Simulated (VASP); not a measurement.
Wanted: the native input for a VASP 6.6.1 run.

```yaml
Task: relaxation of the atoms
Functional: LDA
Potentials_or_basis: VASP PAW LDA potentials, release 64 (Cd, H)
Cutoff: 520 eV
k_mesh: 3 × 2 × 3
Occupations: fermi-dirac, width 0.1 eV
Spin: no spin polarisation
Dipole_correction: no
Further_INCAR_settings: ALGO = Normal; EDIFF = 1e-06; IBRION = 2; EDIFFG = -0.08; NSW = 45
```

The structure of Cd12H (a cell with a defect) lies in POSCAR:

```
Cd12H
1.0
    5.9600000000      0.0000000000      0.0000000000
   -4.4700000000      7.7422670000      0.0000000000
    0.0000000000      0.0000000000      5.6202800000
Cd H
12 1
Direct
    0.0000000000      0.0000000000      0.0000000000
    0.1666667000      0.2222222000      0.5000000000
    0.0000000000      0.3333333000      0.0000000000
    0.1666667000      0.5555556000      0.5000000000
    0.0000000000      0.6666667000      0.0000000000
    0.1666667000      0.8888889000      0.5000000000
    0.5000000000      0.0000000000      0.0000000000
    0.6666667000      0.2222222000      0.5000000000
    0.5000000000      0.3333333000      0.0000000000
    0.6666667000      0.5555556000      0.5000000000
    0.5000000000      0.6666667000      0.0000000000
    0.6666667000      0.8888889000      0.5000000000
    0.0122489000      0.3347012000      0.6447549000
```

One way to write it, as run:

INCAR

```
  PREC = Accurate
  ENCUT = 520
  EDIFF = 1E-6
  ISMEAR = -1
  SIGMA = 0.1
  LREAL = F
  LASPH = T
  NELM = 80
  ALGO = Normal
  ISIF = 2
  LWAVE = F
  LCHARG = F
  GGA = CA
  IBRION = 2
  NSW = 45
  EDIFFG = -0.08
  LUSENCCL = F
```

KPOINTS

```
Automatic mesh
0
Gamma
  3 2 3
```

Potentials or basis: VASP PAW LDA potentials, release 64 (Cd, H).

Launch:

```bash
$ cat potpaw_LDA.64/Cd/POTCAR potpaw_LDA.64/H/POTCAR > POTCAR
$ mpirun -np 1 vasp_std > vasp.out
```

Results of the run:

The energy gained by relaxing is 27.4 meV/atom, the ionic steps are 12 and the pressure after relaxing is -1.9 GPa. The largest force after relaxing is 0.077 eV/Å and the band gap on the k mesh is zero (an odd number of electrons rules out a gap without spin polarisation).

Caveat: the k points lie up to 0.41 Å⁻¹ apart, too coarse for converged energies and pressures of a metal; the relaxation stopped at a loose force limit of 0.08 eV/Å, so its end isn't a converged minimum.

It took 12 min on 1 × NVIDIA H100 80GB with 1 thread of Intel(R) Xeon(R) Platinum 8481C CPU @ 2.70GHz (Sapphire Rapids), on a shared host, peak memory 1.4 GiB.
